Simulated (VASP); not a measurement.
**Sc: single point with revPBE**

Sc:

```
CELL_PARAMETERS angstrom
-1.83329 1.83329 1.83329
1.83329 -1.83329 1.83329
1.83329 1.83329 -1.83329
ATOMIC_POSITIONS crystal
Sc 0.00000 0.00000 0.00000
```

This isn't the form of Sc at room conditions, which is hcp.

```
Program             : VASP 6.6.1
Task                : single point
Functional          : revPBE
Potentials or basis : VASP PAW PBE potentials, release 64 (Sc_sv)
Cutoff              : 500 eV
k mesh              : 13 × 13 × 13
Occupations         : fermi-dirac, width 0.1 eV
Spin                : no spin polarisation
```

```yaml
Pressure: 2.2 GPa
Band_gap_on_the_k_mesh: zero (an odd number of electrons rules out a gap without spin polarisation)
```

Levels at points of the mesh, in eV from the Fermi level:
```
           k point  band 1  band 2  band 3  band 4  band 5  band 6  band 7  band 8  band 9  band 10
(0.00, 0.00, 0.00)  -49.68  -28.05  -28.05  -28.05   -5.24    1.48    1.48    1.48    2.87     2.87
```

Wall time 11 s on 1 thread of Intel(R) Xeon(R) Platinum 8259CL CPU @ 2.50GHz (Skylake/Cascade Lake), with other jobs on the host, peak memory 0.15 GiB.

Caveat: the PAW data sets were made with another functional, which shifts forces and pressure a little.
